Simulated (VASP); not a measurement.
Here is a VASP 6.6.1 calculation.

The input INCAR:

```
SYSTEM = Ta5O
ALGO     = Normal         ! electronic algorithm
EDIFF    = 1E-7           ! SCF threshold, eV
EDIFFG   = -0.01          ! ionic threshold
ENCUT    = 600            ! plane-wave cutoff, eV
GGA      = PE             ! functional
IBRION   = 2              ! ionic algorithm
ISIF     = 3              ! what is computed and relaxed
ISMEAR   = 0              ! smearing method
LASPH    = .True.         ! aspherical terms in the spheres
LCHARG   = .False.        ! write CHGCAR
LREAL    = .False.        ! projectors in reciprocal space
LWAVE    = .False.        ! write WAVECAR
NELM     = 100            ! most SCF steps
NSW      = 100            ! ionic steps
PREC     = Accurate       ! precision mode
SIGMA    = 0.1            ! smearing width, eV
```

Contents of KPOINTS:

```
k-points
0
Gamma
  8 8 8
  0 0 0
```

Contents of POSCAR:

```
Ta5O
1.0
    0.0000000000      3.8391170681      3.8391170681
    3.8391170681      0.0000000000      3.8391170681
    3.8391170681      3.8391170681      0.0000000000
Ta O
5 1
Direct
    0.2500000000      0.2500000000      0.2500000000
    0.6224810738      0.6224810738      0.6224810738
    0.1325567787      0.6224810738      0.6224810738
    0.6224810738      0.6224810738      0.1325567787
    0.6224810738      0.1325567787      0.6224810738
    0.0000000000      0.0000000000      0.0000000000
```

Potentials or basis: VASP PAW PBE potentials, release 64 (Ta_pv, O).

Command:

```bash
$ cat potpaw_PBE.64/Ta_pv/POTCAR potpaw_PBE.64/O/POTCAR > POTCAR
$ mpirun -np 1 vasp_std > vasp.out
```

**Question.** Estimate the relaxed volume.

**Answer.** 18.80 Å³/atom.

**Question.** Predict the relaxed cell.

**Answer.** a = 5.423 Å, b = 5.423 Å, c = 5.423 Å, α = 60.00°, β = 60.00°, γ = 60.00°.

**Question.** Predict the space group after relaxing (to 0.1 Å).

**Answer.** F-43m (No. 216).

The path:
```csv
step,energy change (eV),largest force (eV/Å),pressure (GPa),volume (Å³)
1,0.0000,0.0806,-0.54,113.17
2,0.0018,0.1459,0.96,112.12
3,-0.0009,0.0006,0.00,112.78
```

Time and hardware: the PBE cell relaxation behind this (6 atoms in its input) took 4.2 min of wall time on one MPI rank of Intel Xeon 6975P-C (Granite Rapids). The host was shared, so the time is rough.
